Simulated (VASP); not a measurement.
# GaP (F-43m) in VASP: single point with LDA

Aim: the single point of GaP with LDA.

Program: VASP 6.6.1. These are calculated values, not measurements. Logs are shortened: lines on timing, memory, paths and dates and some standing lists are left out, and cuts for length are marked.

**Experimental background.**

From “Stacking defects in GaP nanowires: Electronic structure and optical properties”, 2018, arxiv:1810.01194, for a bulk crystal of GaP at 10 K: band gap 2.34 eV (indirect).

How close the calculation comes is told below.

## Step 1: The cell of the first run

It takes space group F-43m (No. 216, cubic). The conventional cell has a = 5.391 Å, b = 5.391 Å, c = 5.391 Å, α = 90.00°, β = 90.00°, γ = 90.00°. Within 3.1 Å of Ga (site symmetry -43m) lie 4 P at 2.33 Å. P (site symmetry -43m) has 4 Ga at 2.33 Å within 3.1 Å.

## Step 2: Single point, LDA

Contents of INCAR:

```
SYSTEM = GaP
PREC     = Accurate       ! precision mode
ENCUT    = 500            ! plane-wave cutoff, eV
EDIFF    = 1E-6           ! SCF threshold, eV
ISMEAR   = 0              ! smearing method
SIGMA    = 0.02           ! smearing width, eV
LREAL    = .FALSE.        ! projectors in reciprocal space
LASPH    = .TRUE.         ! aspherical terms in the spheres
NELM     = 120            ! most SCF steps
ALGO     = Normal         ! electronic algorithm
ISIF     = 2              ! what is computed and relaxed
LWAVE    = .FALSE.        ! write WAVECAR
LCHARG   = .FALSE.        ! write CHGCAR
NBANDS   = 16             ! bands
GGA_COMPAT= .FALSE.
```

Contents of KPOINTS:

```
regular mesh
0
G
  8 8 8
  0 0 0
```

Contents of POSCAR:

```
GaP
1.0
    0.0000000000      2.6957057126      2.6957057126
    2.6957057126      0.0000000000      2.6957057126
    2.6957057126      2.6957057126      0.0000000000
Ga P
1 1
Direct
    0.0000000000      0.0000000000      0.0000000000
    0.7500000000      0.7500000000      0.7500000000
```

Potentials or basis: VASP PAW LDA potentials, release 64 (Ga_d, P).

On the command line:

```
> cat potpaw_LDA.64/Ga_d/POTCAR potpaw_LDA.64/P/POTCAR > POTCAR
> mpirun -np 1 vasp_std > vasp.out
```

OUTCAR:

```text
SYSTEM = GaP
   PREC = Accurate
   ENCUT = 500
   EDIFF = 1E-6
   ISMEAR = 0
   LREAL = .FALSE.
   LASPH = .TRUE.
   NELM = 120
   ISIF = 2

 ion  position               nearest neighbor table
   1  0.000  0.000  0.000-   2 2.33   2 2.33   2 2.33   2 2.33
   2  0.750  0.750  0.750-   1 2.33   1 2.33   1 2.33   1 2.33

  LATTYP: Found a face centered cubic cell.
 ALAT       =     5.3914114252

  Lattice vectors:

 A1 = (   0.0000000000,   2.6957057126,   2.6957057126)
 A2 = (   2.6957057126,   0.0000000000,   2.6957057126)
 A3 = (   2.6957057126,   2.6957057126,   0.0000000000)

Analysis of symmetry for initial positions (statically):
=====================================================================
 Subroutine PRICEL returns:
 Original cell was already a primitive cell.

 Routine SETGRP: Setting up the symmetry group for a
 face centered cubic supercell.

 Subroutine GETGRP returns: Found 24 space group operations
 (whereof 24 operations were pure point group operations)
 out of a pool of 48 trial point group operations.

The static configuration has the point symmetry T_d .

Analysis of symmetry for dynamics (positions and initial velocities):
=====================================================================
 Subroutine PRICEL returns:
 Original cell was already a primitive cell.

 Routine SETGRP: Setting up the symmetry group for a
 face centered cubic supercell.

 Subroutine GETGRP returns: Found 24 space group operations
 (whereof 24 operations were pure point group operations)
 out of a pool of 48 trial point group operations.

The dynamic configuration has the point symmetry T_d .

 Subroutine INISYM returns: Found 24 space group operations
 (whereof 24 operations are pure point group operations),
 and found     1 'primitive' translations

----------------------------------------------------------------------------------------

                                     Primitive cell

  volume of cell :      39.1785

  direct lattice vectors                    reciprocal lattice vectors
     0.000000000  2.695705713  2.695705713    -0.185480187  0.185480187  0.185480187
     2.695705713  0.000000000  2.695705713     0.185480187 -0.185480187  0.185480187
     2.695705713  2.695705713  0.000000000     0.185480187  0.185480187 -0.185480187

  length of vectors
     3.812303579  3.812303579  3.812303579     0.321261108  0.321261108  0.321261108

  position of ions in fractional coordinates (direct lattice)
     0.000000000  0.000000000  0.000000000
     0.750000000  0.750000000  0.750000000

  ion indices of the primitive-cell ions
   primitive index   ion index
                 1           1
                 2           2

----------------------------------------------------------------------------------------

 KPOINTS: regular mesh

Automatic generation of k-mesh.
 Grid dimensions read from file:
 generate k-points for:    8    8    8

 Generating k-lattice:

  Cartesian coordinates                     Fractional coordinates (reciprocal lattice)
    -0.023185023  0.023185023  0.023185023     0.125000000  0.000000000  0.000000000
     0.023185023 -0.023185023  0.023185023     0.000000000  0.125000000  0.000000000
     0.023185023  0.023185023 -0.023185023     0.000000000  0.000000000  0.125000000

  Length of vectors
     0.040157638  0.040157638  0.040157638

  Shift w.r.t. Gamma in fractional coordinates (k-lattice)
     0.000000000  0.000000000  0.000000000

 Subroutine IBZKPT returns following result:
 ===========================================

 Found     29 irreducible k-points:

 Following reciprocal coordinates:
            Coordinates               Weight
  0.000000  0.000000  0.000000      1.000000
  0.125000  0.000000  0.000000      8.000000
  0.250000  0.000000  0.000000      8.000000
  0.375000  0.000000  0.000000      8.000000
  0.500000  0.000000  0.000000      4.000000
  0.125000  0.125000  0.000000      6.000000
[... 16 lines left out ...]
  0.500000  0.250000  0.125000     48.000000
 -0.375000  0.250000  0.125000     24.000000
 [... further k-points ...]
   k-points           NKPTS =     29   k-points in BZ     NKDIM =     29   number of bands    NBANDS=     16
   number of dos      NEDOS =    301   number of ions     NIONS =      2
   total plane-waves  NPLWV =  21952
   dimension x,y,z NGX =    28 NGY =   28 NGZ =   28
   dimension x,y,z NGXF=    56 NGYF=   56 NGZF=   56
   ions per type =               1   1
   NGX,Y,Z   is equivalent  to a cutoff of  12.21, 12.21, 12.21 a.u.
   NGXF,Y,Z  is equivalent  to a cutoff of  24.42, 24.42, 24.42 a.u.
 SYSTEM =  GaP
   PREC   = accura    normal or accurate (medium, high low for compatibility)
   ISTART =      0    job   : 0-new  1-cont  2-samecut
   ICHARG =      2    charge: 1-file 2-atom 10-const
   ISPIN  =      1    spin polarized calculation?
   LNONCOLLINEAR =      F non collinear calculations
   LSORBIT =      F    spin-orbit coupling
   LASPH  =      T    aspherical Exc in radial PAW
   ENCUT  =  500.0 eV  36.75 Ry    6.06 a.u.   6.95  6.95  6.95*2*pi/ulx,y,z
   NELM   =    120;   NELMIN=  2; NELMDL= -5     # of ELM steps
   EDIFF  = 0.1E-05   stopping-criterion for ELM
   LREAL  =      F    real-space projection
   EDIFFG = 0.1E-04   stopping-criterion for IOM
   NSW    =      0    number of steps for IOM
   IBRION =     -1    ionic relax: 0-MD 1-quasi-New 2-CG
   NFREE  =      0    steps in history (QN), initial steepest desc. (CG)
   ISIF   =      2    stress and relaxation
   ISYM   =      2    0-nonsym 1-usesym 2-fastsym
   POTIM  = 0.5000    time-step for ionic-motion
   TEBEG  =    0.0;   TEEND  =   0.0 temperature during run
   PSTRESS=    0.0 pullay stress
   NELECT =      18.0000    total number of electrons
   NUPDOWN=      -1.0000    fix difference up-down
   EMIN   =  10.00;   EMAX   =-10.00  energy-range for DOS
   EFERMI =   0.00;   METHOD = LEGACY
   ISMEAR =     0;   SIGMA  =   0.02  broadening in eV -4-tet -1-fermi 0-gaus
   EFERMI_NEDOS =   21; number of points for ismear=-14 and -15
   IALGO  =     38    algorithm
   IMIX   =      4    mixing-type and parameters
     AMIX     =   0.40;   BMIX     =  1.00
     AMIX_MAG =   1.60;   BMIX_MAG =  1.00
  volume/ion in A,a.u.               =      19.59       132.19
  Fermi-wavevector in a.u.,A,eV,Ry     =   1.263232  2.387163 21.711573  1.595756
  Thomas-Fermi vector in A             =   2.396600
   LORBIT       =      0    0 simple, 1 ext, 2 COOP (PROOUT), +10 PAW based schemes
   GGA     = CA    functional components
   LHFCALC =     F    Hartree Fock is set to
   AEXX    =    0.0000 exact exchange contribution
   IVDW    =     0    specifies the selected vdW correction
   LEPSILON=     F    determine dielectric tensor
   LRPA    =     F    only Hartree local field effects (RPA)
 non-spin polarized calculation
 Gauss-broadening in eV      SIGMA  =   0.02
  energy-cutoff  :      500.00
  volume of cell :       39.18
 maximum number of plane-waves:      1006
   NGX = 13   NGY = 13   NGZ = 13

 number of electron      17.9999998 magnetization

 Free energy of the ion-electron system (eV)
  ---------------------------------------------------
  ext. energy  EPLUGINS =         0.00000000
  ---------------------------------------------------
  free energy    TOTEN  =       -10.45066391 eV

  energy without entropy =      -10.45066391  energy(sigma->0) =      -10.45066391

 E-fermi :   4.9415     XC(G=0): -10.3105

 val. band max:        4.8479029931   @ k =   0.0000   0.0000   0.0000
 cond. band min:       6.2776433835   @ k =   0.5000   0.5000   0.0000
 fundamental gap:      1.4297403904
 Fermi energy:         4.9414816722

 k-point     1 :       0.0000    0.0000    0.0000
  band No.  band energies     occupation
      1      -9.9179      2.00000
      2      -9.9179      2.00000
      3      -9.9179      2.00000
      4      -9.8096      2.00000
      5      -9.8096      2.00000
      6      -7.9122      2.00000
[... 8 lines left out ...]
     15      14.6919      0.00000
     16      14.6919      0.00000

 k-point     2 :       0.1250    0.0000    0.0000
  band No.  band energies     occupation
      1      -9.9324      2.00000
      2      -9.9127      2.00000
      3      -9.9127      2.00000
      4      -9.8096      2.00000
      5      -9.8096      2.00000
      6      -7.7011      2.00000
[... 8 lines left out ...]
     15      14.0094      0.00000
     16      14.4231      0.00000

 k-point     3 :       0.2500    0.0000    0.0000
  band No.  band energies     occupation
      1      -9.9643      2.00000
      2      -9.9018      2.00000
      3      -9.9018      2.00000
      4      -9.8082      2.00000
      5      -9.8082      2.00000
      6      -7.1008      2.00000
[... 8 lines left out ...]
     15      13.8102      0.00000
     16      14.6115      0.00000

 k-point     4 :       0.3750    0.0000    0.0000
  band No.  band energies     occupation
      1      -9.9929      2.00000
      2      -9.8935      2.00000
      3      -9.8935      2.00000
      4      -9.8041      2.00000
      5      -9.8041      2.00000
      6      -6.2527      2.00000
[... 8 lines left out ...]
     15      15.0511      0.00000
     16      15.0511      0.00000

 k-point     5 :       0.5000    0.0000    0.0000
  band No.  band energies     occupation
      1     -10.0041      2.00000
      2      -9.8909      2.00000
      3      -9.8909      2.00000
      4      -9.8014      2.00000
      5      -9.8014      2.00000
      6      -5.7190      2.00000
[... 8 lines left out ...]
     15      16.6185      0.00000
     16      16.6185      0.00000

 k-point     6 :       0.1250    0.1250    0.0000
  band No.  band energies     occupation
      1      -9.9418      2.00000
      2      -9.9079      2.00000
      3      -9.9079      2.00000
      4      -9.8142      2.00000
      5      -9.8060      2.00000
      6      -7.6312      2.00000
[... 8 lines left out ...]
     15      14.8118      0.00000
     16      14.9408      0.00000

 k-point     7 :       0.2500    0.1250    0.0000
  band No.  band energies     occupation
      1      -9.9668      2.00000
      2      -9.8986      2.00000
      3      -9.8963      2.00000
      4      -9.8177      2.00000
      5      -9.8027      2.00000
      6      -7.1598      2.00000
[... 8 lines left out ...]
     15      14.9090      0.00000
     16      15.9011      0.00000

 k-point     8 :       0.3750    0.1250    0.0000
  band No.  band energies     occupation
      1      -9.9915      2.00000
      2      -9.8915      2.00000
      3      -9.8868      2.00000
      4      -9.8158      2.00000
      5      -9.7997      2.00000
      6      -6.3762      2.00000
[... 8 lines left out ...]
     15      15.6247      0.00000
     16      15.7912      0.00000

 k-point     9 :       0.5000    0.1250    0.0000
  band No.  band energies     occupation
      1     -10.0050      2.00000
      2      -9.8885      2.00000
      3      -9.8836      2.00000
      4      -9.8092      2.00000
      5      -9.8000      2.00000
      6      -5.6390      2.00000
[... 8 lines left out ...]
     15      16.6193      0.00000
     16      16.8285      0.00000
[... 172 lines left out ...]
 k-point    19 :       0.5000    0.3750    0.0000
  band No.  band energies     occupation
      1     -10.0331      2.00000
      2      -9.8572      2.00000
      3      -9.8517      2.00000
      4      -9.8419      2.00000
      5      -9.7891      2.00000
      6      -4.9978      2.00000
[... 8 lines left out ...]
     15      16.9570      0.00000
     16      18.1948      0.00000

 k-point    20 :      -0.3750    0.3750    0.0000
  band No.  band energies     occupation
      1     -10.0242      2.00000
      2      -9.8682      2.00000
      3      -9.8561      2.00000
      4      -9.8315      2.00000
      5      -9.7961      2.00000
      6      -4.7896      2.00000
[... 8 lines left out ...]
     15      15.2815      0.00000
     16      19.6608      0.00000

 k-point    21 :       0.5000    0.5000    0.0000
  band No.  band energies     occupation
      1     -10.0417      2.00000
      2      -9.8502      2.00000
      3      -9.8463      2.00000
      4      -9.8463      2.00000
      5      -9.7855      2.00000
      6      -4.7553      2.00000
[... 8 lines left out ...]
     15      17.3559      0.00000
     16      17.9167      0.00000

 k-point    22 :       0.3750    0.2500    0.1250
  band No.  band energies     occupation
      1      -9.9884      2.00000
      2      -9.8888      2.00000
      3      -9.8844      2.00000
      4      -9.8219      2.00000
      5      -9.7996      2.00000
      6      -6.5893      2.00000
[... 8 lines left out ...]
     15      16.0338      0.00000
     16      17.2610      0.00000

 k-point    23 :       0.5000    0.2500    0.1250
  band No.  band energies     occupation
      1     -10.0041      2.00000
      2      -9.8851      2.00000
      3      -9.8743      2.00000
      4      -9.8196      2.00000
      5      -9.7998      2.00000
      6      -5.7864      2.00000
[... 8 lines left out ...]
     15      16.4107      0.00000
     16      17.7196      0.00000

 k-point    24 :      -0.3750    0.2500    0.1250
  band No.  band energies     occupation
      1     -10.0099      2.00000
      2      -9.8846      2.00000
      3      -9.8708      2.00000
      4      -9.8156      2.00000
      5      -9.8016      2.00000
      6      -5.2881      2.00000
[... 8 lines left out ...]
     15      16.8435      0.00000
     16      17.4323      0.00000

 [... further k-points ...]

------------------------ aborting loop because EDIFF is reached ----------------------------------------

  FORCE on cell =-STRESS in cart. coord.  units (eV):
  Direction    XX          YY          ZZ          XY          YZ          ZX
  --------------------------------------------------------------------------------------
  -------------------------------------------------------------------------------------
  Total        0.0165910      0.0165910      0.0165910     -0.0000000      0.0000000     -0.0000000
  in kB        0.6784769      0.6784769      0.6784769     -0.0000000      0.0000000     -0.0000000
  external PRESSURE =       0.6784769 kB  Pullay stress =       0.0000000 kB

 VOLUME and BASIS-vectors are now :
 -----------------------------------------------------------------------------
  energy-cutoff  :      500.00
  volume of cell :       39.18
      direct lattice vectors                 reciprocal lattice vectors
     0.000000000  2.695705713  2.695705713    -0.185480187  0.185480187  0.185480187
     2.695705713  0.000000000  2.695705713     0.185480187 -0.185480187  0.185480187
     2.695705713  2.695705713  0.000000000     0.185480187  0.185480187 -0.185480187

 POSITION                                       TOTAL-FORCE (eV/Angst)
 -----------------------------------------------------------------------------------
      0.00000      0.00000      0.00000        -0.000000     -0.000000      0.000000
      4.04356      4.04356      4.04356         0.000000      0.000000     -0.000000
 -----------------------------------------------------------------------------------
    total drift:                               -0.000000     -0.000000     -0.000000

  FREE ENERGIE OF THE ION-ELECTRON SYSTEM (eV)
  ---------------------------------------------------
  free  energy   TOTEN  =       -10.4506639144 eV

  energy  without entropy=      -10.4506639144  energy(sigma->0) =      -10.45066391
```

Wall time 12 s (1 thread of Intel Xeon 8481C, shared host); peak memory 0.14 GiB.

Results:

```yaml
Free_energy: -10.4507 eV
Pressure: 0.1 GPa
Band_gap_on_the_k_mesh: 1.43 eV (least direct gap 1.91 eV)
```

## Step 3: Comparison with measurements

Step 2. Against the measured gap of GaP, 2.34 eV (indirect; 10 K; quoted in “Stacking defects in GaP nanowires: Electronic structure and optical properties”, 2018, arxiv:1810.01194), the calculated 1.43 eV is off by -0.91 eV. Spin-orbit coupling on Ga is left out. The value is that of LDA on a finite k mesh, which can miss the band edges, without temperature or zero-point motion. Semilocal functionals fall short of measured gaps as a rule.
